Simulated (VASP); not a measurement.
# Ge (Fd-3m) in VASP: vibrations by perturbation theory with PBE

Aim: the vibrations by perturbation theory of Ge with PBE.

All numbers are computed with VASP 6.6.1; they aren't measurements. Logs are shortened: lines on timing, memory, paths and dates and some standing lists are left out, and cuts for length are marked.

## (1) The cell of the first run

It takes space group Fd-3m (No. 227, cubic). The conventional cell has a = 5.761 Å, b = 5.761 Å, c = 5.761 Å, α = 90.00°, β = 90.00°, γ = 90.00°. Within 3.3 Å of Ge (site symmetry -43m) lie 4 Ge at 2.49 Å.

## (2) Vibrations by perturbation theory, PBE

INCAR reads:

```
  PREC = Accurate
  ENCUT = 500
  EDIFF = 1E-8
  ISMEAR = 1
  SIGMA = 0.2
  LREAL = F
  LASPH = T
  NELM = 120
  ALGO = Normal
  ISIF = 2
  LWAVE = F
  LCHARG = F
  GGA = PE
  IBRION = 8
  NSW = 1
  GGA_COMPAT = F
```

KPOINTS reads:

```
Automatic mesh
0
Gamma
  10 10 10
```

POSCAR reads:

```
Ge
1.0
    0.0000000000      2.8805793757      2.8805793757
    2.8805793757      0.0000000000      2.8805793757
    2.8805793757      2.8805793757      0.0000000000
Ge
2
Direct
    0.5000000000      0.5000000000      0.5000000000
    0.7500000000      0.7500000000      0.7500000000
```

Potentials or basis: VASP PAW PBE potentials, release 64 (Ge_d).

Launch:

```
$ cat potpaw_PBE.64/Ge_d/POTCAR > POTCAR
$ mpirun -np 1 vasp_std > vasp.out
```

OUTCAR:

```text
PREC = Accurate
   ENCUT = 500
   EDIFF = 1E-8
   ISMEAR = 1
   LREAL = F
   LASPH = T
   NELM = 120
   ISIF = 2
   GGA = PE
   IBRION = 8
   NSW = 1

 ion  position               nearest neighbor table
   1  0.500  0.500  0.500-   2 2.49   2 2.49   2 2.49   2 2.49
   2  0.750  0.750  0.750-   1 2.49   1 2.49   1 2.49   1 2.49

  LATTYP: Found a face centered cubic cell.
 ALAT       =     5.7611587514

  Lattice vectors:

 A1 = (   0.0000000000,   2.8805793757,   2.8805793757)
 A2 = (   2.8805793757,   0.0000000000,   2.8805793757)
 A3 = (   2.8805793757,   2.8805793757,   0.0000000000)

Analysis of symmetry for initial positions (statically):
=====================================================================
 Subroutine PRICEL returns:
 Original cell was already a primitive cell.

 Routine SETGRP: Setting up the symmetry group for a
 face centered cubic supercell.

 Subroutine GETGRP returns: Found 48 space group operations
 (whereof 24 operations were pure point group operations)
 out of a pool of 48 trial point group operations.

The static configuration has the point symmetry T_d .
 The point group associated with its full space group is O_h .

Analysis of symmetry for dynamics (positions and initial velocities):
=====================================================================
 Subroutine PRICEL returns:
 Original cell was already a primitive cell.

 Routine SETGRP: Setting up the symmetry group for a
 face centered cubic supercell.

 Subroutine GETGRP returns: Found 48 space group operations
 (whereof 24 operations were pure point group operations)
 out of a pool of 48 trial point group operations.

The dynamic configuration has the point symmetry T_d .
 The point group associated with its full space group is O_h .

 Subroutine INISYM returns: Found 48 space group operations
 (whereof 24 operations are pure point group operations),
 and found     1 'primitive' translations

----------------------------------------------------------------------------------------

                                     Primitive cell

  volume of cell :      47.8046

  direct lattice vectors                    reciprocal lattice vectors
     0.000000000  2.880579376  2.880579376    -0.173576192  0.173576192  0.173576192
     2.880579376  0.000000000  2.880579376     0.173576192 -0.173576192  0.173576192
     2.880579376  2.880579376  0.000000000     0.173576192  0.173576192 -0.173576192

  length of vectors
     4.073754421  4.073754421  4.073754421     0.300642784  0.300642784  0.300642784

  position of ions in fractional coordinates (direct lattice)
     0.500000000  0.500000000  0.500000000
     0.750000000  0.750000000  0.750000000

  ion indices of the primitive-cell ions
   primitive index   ion index
                 1           1
                 2           2

----------------------------------------------------------------------------------------

 KPOINTS: Automatic mesh

Automatic generation of k-mesh.
 Grid dimensions read from file:
 generate k-points for:   10   10   10

 Generating k-lattice:

  Cartesian coordinates                     Fractional coordinates (reciprocal lattice)
    -0.017357619  0.017357619  0.017357619     0.100000000  0.000000000  0.000000000
     0.017357619 -0.017357619  0.017357619     0.000000000  0.100000000  0.000000000
     0.017357619  0.017357619 -0.017357619     0.000000000  0.000000000  0.100000000

  Length of vectors
     0.030064278  0.030064278  0.030064278

  Shift w.r.t. Gamma in fractional coordinates (k-lattice)
     0.000000000  0.000000000  0.000000000

 Subroutine IBZKPT returns following result:
 ===========================================

 Found     47 irreducible k-points:

 Following reciprocal coordinates:
            Coordinates               Weight
  0.000000  0.000000  0.000000      1.000000
  0.100000  0.000000  0.000000      8.000000
  0.200000  0.000000  0.000000      8.000000
  0.300000  0.000000  0.000000      8.000000
  0.400000  0.000000  0.000000      8.000000
  0.500000  0.000000  0.000000      4.000000
[... 16 lines left out ...]
  0.300000  0.300000  0.000000      6.000000
  0.400000  0.300000  0.000000     24.000000
 [... further k-points ...]
   k-points           NKPTS =     47   k-points in BZ     NKDIM =     47   number of bands    NBANDS=     18
   number of dos      NEDOS =    301   number of ions     NIONS =      2
   total plane-waves  NPLWV =  27000
   dimension x,y,z NGX =    30 NGY =   30 NGZ =   30
   dimension x,y,z NGXF=    60 NGYF=   60 NGZF=   60
   ions per type =               2
   NGX,Y,Z   is equivalent  to a cutoff of  12.24, 12.24, 12.24 a.u.
   NGXF,Y,Z  is equivalent  to a cutoff of  24.49, 24.49, 24.49 a.u.
 SYSTEM =  unknown system
   PREC   = accura    normal or accurate (medium, high low for compatibility)
   ISTART =      0    job   : 0-new  1-cont  2-samecut
   ICHARG =      2    charge: 1-file 2-atom 10-const
   ISPIN  =      1    spin polarized calculation?
   LNONCOLLINEAR =      F non collinear calculations
   LSORBIT =      F    spin-orbit coupling
   LASPH  =      T    aspherical Exc in radial PAW
   ENCUT  =  500.0 eV  36.75 Ry    6.06 a.u.   7.43  7.43  7.43*2*pi/ulx,y,z
   NELM   =    120;   NELMIN=  2; NELMDL= -5     # of ELM steps
   EDIFF  = 0.1E-07   stopping-criterion for ELM
   LREAL  =      F    real-space projection
   EDIFFG = 0.1E-06   stopping-criterion for IOM
   NSW    =      1    number of steps for IOM
   IBRION =      8    ionic relax: 0-MD 1-quasi-New 2-CG
   NFREE  =      0    steps in history (QN), initial steepest desc. (CG)
   ISIF   =      2    stress and relaxation
   ISYM   =      2    0-nonsym 1-usesym 2-fastsym
   POTIM  = 0.5000    time-step for ionic-motion
   TEBEG  =    0.0;   TEEND  =   0.0 temperature during run
   PSTRESS=    0.0 pullay stress
   NELECT =      28.0000    total number of electrons
   NUPDOWN=      -1.0000    fix difference up-down
   EMIN   =  10.00;   EMAX   =-10.00  energy-range for DOS
   EFERMI =   0.00;   METHOD = LEGACY
   ISMEAR =     1;   SIGMA  =   0.20  broadening in eV -4-tet -1-fermi 0-gaus
   EFERMI_NEDOS =   21; number of points for ismear=-14 and -15
   IALGO  =     38    algorithm
   IMIX   =      4    mixing-type and parameters
     AMIX     =   0.40;   BMIX     =  1.00
     AMIX_MAG =   1.60;   BMIX_MAG =  1.00
  volume/ion in A,a.u.               =      23.90       161.30
  Fermi-wavevector in a.u.,A,eV,Ry     =   1.369738  2.588430 25.527027  1.876184
  Thomas-Fermi vector in A             =   2.495587
   LORBIT       =      0    0 simple, 1 ext, 2 COOP (PROOUT), +10 PAW based schemes
   GGA     = PE    functional components
   LHFCALC =     F    Hartree Fock is set to
   AEXX    =    0.0000 exact exchange contribution
   IVDW    =     0    specifies the selected vdW correction
   LEPSILON=     F    determine dielectric tensor
   LRPA    =     F    only Hartree local field effects (RPA)
 non-spin polarized calculation
 Methfessel and Paxton  Order N= 1 SIGMA  =   0.20
  energy-cutoff  :      500.00
  volume of cell :       47.80
 maximum number of plane-waves:      1243
 NGX is ok and might be reduce to    30

--------------------------------------- Ionic step        1  -------------------------------------------

 number of electron      27.9999979 magnetization

 Free energy of the ion-electron system (eV)
  ---------------------------------------------------
  ext. energy  EPLUGINS =         0.00000000
  ---------------------------------------------------
  free energy    TOTEN  =        -9.03311180 eV

  energy without entropy =       -9.03332623  energy(sigma->0) =       -9.03318328

 E-fermi :   4.4309     XC(G=0):  -9.6693

 val. band max:        4.2645477322   @ k =   0.1000   0.0000   0.0000
 cond. band min:       4.4779234273   @ k =   0.0000   0.0000   0.0000
 fundamental gap:      0.2133756951
 Fermi energy:         4.4308818183

 k-point     1 :       0.0000    0.0000    0.0000
  band No.  band energies     occupation
      1     -20.2683      2.00000
      2     -20.2683      2.00000
      3     -20.2683      2.00000
      4     -20.2362      2.00000
      5     -20.2362      2.00000
      6     -20.0532      2.00000
[... 10 lines left out ...]
     17       7.0071     -0.00000
     18       7.0071     -0.00000
[... 466 lines left out ...]
      2     -20.2929      2.00000
      3     -20.2534      2.00000
      4     -20.1821      2.00000
      5     -20.1634      2.00000
      6     -20.1443      2.00000
[... 10 lines left out ...]
     17      10.9045      0.00000
     18      11.4470      0.00000

 [... further k-points ...]

------------------------ aborting loop because EDIFF is reached ----------------------------------------

  FORCE on cell =-STRESS in cart. coord.  units (eV):
  Direction    XX          YY          ZZ          XY          YZ          ZX
  --------------------------------------------------------------------------------------
  -------------------------------------------------------------------------------------
  Total       -0.0301395     -0.0301395     -0.0301395      0.0000000      0.0000000      0.0000000
  in kB       -1.0101312     -1.0101312     -1.0101312      0.0000000      0.0000000      0.0000000
  external PRESSURE =      -1.0101312 kB  Pullay stress =       0.0000000 kB

 VOLUME and BASIS-vectors are now :
 -----------------------------------------------------------------------------
  energy-cutoff  :      500.00
  volume of cell :       47.80
      direct lattice vectors                 reciprocal lattice vectors
     0.000000000  2.880579376  2.880579376    -0.173576192  0.173576192  0.173576192
     2.880579376  0.000000000  2.880579376     0.173576192 -0.173576192  0.173576192
     2.880579376  2.880579376  0.000000000     0.173576192  0.173576192 -0.173576192

 POSITION                                       TOTAL-FORCE (eV/Angst)
 -----------------------------------------------------------------------------------
      2.88058      2.88058      2.88058        -0.000000     -0.000000     -0.000000
      4.32087      4.32087      4.32087         0.000000      0.000000      0.000000
 -----------------------------------------------------------------------------------
    total drift:                                0.000000     -0.000000     -0.000000

  FREE ENERGIE OF THE ION-ELECTRON SYSTEM (eV)
  ---------------------------------------------------
  free  energy   TOTEN  =        -9.0331118049 eV

  energy  without entropy=       -9.0333262275  energy(sigma->0) =       -9.03318328

[... ionic steps 2 to 3 ...]

--------------------------------------- Ionic step        4  -------------------------------------------

 Free energy of the ion-electron system (eV)
  ---------------------------------------------------
  ---------------------------------------------------
  free energy    TOTEN  =        -0.19370027 eV

  energy without entropy =       -0.19370027

------------------------ aborting loop because EDIFF is reached ----------------------------------------

 INTERNAL STRAIN TENSOR  FOR ION    1  DIRECTION 1   (eV/Angst):
 -----------------------------------------------------------------------------
    -0.01071  0.00000  0.00000
     0.00000  0.00665  7.23922
     0.00000  7.23922  0.00665

 INTERNAL STRAIN TENSOR FOR ION    2 for displacements in x,y,z  (eV/Angst):
          X           Y           Z          XY          YZ          ZX
  --------------------------------------------------------------------------------
  x    -0.00000     0.00000     0.00000     0.00000    -7.23922     0.00000
  y     0.00000     0.00000     0.00000     0.00000     0.00000    -7.23922
  z     0.00000     0.00000    -0.00000    -7.23922     0.00000     0.00000

 SECOND DERIVATIVES (NOT SYMMETRIZED)
 ------------------------------------
               1X          1Y          1Z          2X          2Y          2Z
  1X    -9.610579    0.000000    0.000000    9.610579    0.000000    0.000000
  1Y     0.000000   -9.610579    0.000000    0.000000    9.610579    0.000000
  1Z     0.000000    0.000000   -9.610579    0.000000    0.000000    9.610579
  2X     9.610579    0.000000    0.000000   -9.610579    0.000000    0.000000
  2Y     0.000000    9.610579    0.000000    0.000000   -9.610579    0.000000
  2Z     0.000000    0.000000    9.610579    0.000000    0.000000   -9.610579

 Eigenvectors and eigenvalues of the dynamical matrix
 ----------------------------------------------------

   1 f  =    8.043448 THz    50.538477 2PiTHz  268.300562 cm-1    33.265015 meV
             X         Y         Z           dx          dy          dz
      2.880579  2.880579  2.880579     0.000000   -0.707107    0.000000
      4.320869  4.320869  4.320869     0.000000    0.707107    0.000000

   2 f  =    8.043448 THz    50.538477 2PiTHz  268.300562 cm-1    33.265015 meV
             X         Y         Z           dx          dy          dz
      2.880579  2.880579  2.880579    -0.707107    0.000000    0.000000
      4.320869  4.320869  4.320869     0.707107    0.000000    0.000000
[... 11 lines left out ...]
   5 f  =    0.000000 THz     0.000000 2PiTHz    0.000000 cm-1     0.000000 meV
             X         Y         Z           dx          dy          dz
      2.880579  2.880579  2.880579     0.000000    0.707107    0.000000
      4.320869  4.320869  4.320869     0.000000    0.707107    0.000000

   6 f  =    0.000000 THz     0.000000 2PiTHz    0.000000 cm-1     0.000000 meV
             X         Y         Z           dx          dy          dz
      2.880579  2.880579  2.880579     0.000000    0.000000    0.707107
      4.320869  4.320869  4.320869     0.000000    0.000000    0.707107

--------------------------------------------------------------------------------------------------------

 ELASTIC MODULI CONTR FROM IONIC RELAXATION (kBar)
 Direction    XX          YY          ZZ          XY          YZ          ZX
 --------------------------------------------------------------------------------
 XX          -0.0000     -0.0000      0.0000      0.0000     -0.0000      0.0000
 YY          -0.0000     -0.0000     -0.0000      0.0000      0.0000      0.0000
 ZZ           0.0000     -0.0000     -0.0000     -0.0000      0.0000      0.0000
 XY           0.0000      0.0000     -0.0000   -182.7576      0.0000      0.0000
 YZ          -0.0000      0.0000      0.0000      0.0000   -182.7576      0.0000
 ZX           0.0000      0.0000      0.0000      0.0000      0.0000   -182.7576
 --------------------------------------------------------------------------------
```

Run time: 4.7 min. Hardware: 1 thread of Intel Xeon 8481C, shared host; peak memory 0.39 GiB.

What came out:

- Highest phonon frequency at Γ: 268 cm⁻¹

Phonon frequencies in cm⁻¹ (negative: imaginary):
| q point | frequencies |
| --- | --- |
| (0.000, 0.000, 0.000) | 0 0 0 268 268 268 |
